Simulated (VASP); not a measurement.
Write the native input for VASP 6.6.1 that does the following.

- Task: electric field gradients
- Functional: LDA
- Potentials or basis: VASP PAW LDA potentials, release 64 (Li_sv, Fe, As)
- Cutoff: 520 eV
- k mesh: 12 × 12 × 8
- Occupations: gaussian, width 0.05 eV
- Spin: no spin polarisation
- Dipole correction: no
- Further INCAR settings: ALGO = Fast; EDIFF = 1e-08; NBANDS = 25

The structure of LiFeAs lies in POSCAR:

```
LiFeAs
1.0
    3.6915071002      0.0000000000      0.0000000000
    0.0000000000      3.6915071002      0.0000000000
    0.0000000000      0.0000000000      5.9597341956
Li Fe As
2 2 2
Direct
    0.5000000000      0.0000000000      0.6662265852
    0.0000000000      0.5000000000      0.3337734148
    0.0000000000      0.0000000000      0.0000000000
    0.5000000000      0.5000000000      0.0000000000
    0.5000000000      0.0000000000      0.2257855246
    0.0000000000      0.5000000000      0.7742144754
```

One way to write it, as run:

INCAR

```
SYSTEM = LiFeAs
PREC = Accurate
ENCUT = 520
EDIFF = 1E-8
ISMEAR = 0
SIGMA = 0.05
LREAL = .False.
LASPH = .True.
NELM = 60
ALGO = Fast
ISIF = 2
LWAVE = .False.
LCHARG = .False.
LEFG = .True.
NBANDS = 25
```

KPOINTS

```
regular mesh
0
Gamma
  12 12 8
  0 0 0
```

Potentials or basis: VASP PAW LDA potentials, release 64 (Li_sv, Fe, As).

Command:

```sh
$ cat potpaw_LDA.64/Li_sv/POTCAR potpaw_LDA.64/Fe/POTCAR potpaw_LDA.64/As/POTCAR > POTCAR
$ mpirun -np 1 vasp_std > vasp.out
```

Results of the run:

```
Largest force                           : 0.054 eV/Å
Band gap on the k mesh                  : zero (bands 16 and 17 overlap by 0.42 eV)
Largest electric field gradient by atom : Li -0.9; Fe +6.2; As -33.2 V/Å²
```

Caveat: without QUAD_EFG the Cq values of the log hold for a quadrupole moment of 1 mb, not for the nuclei; the run has no spin polarisation.

Wall time 12 min on 1 thread of Intel(R) Xeon(R) Platinum 8259CL CPU @ 2.50GHz (Skylake/Cascade Lake) (shared host), peak memory 0.37 GiB.
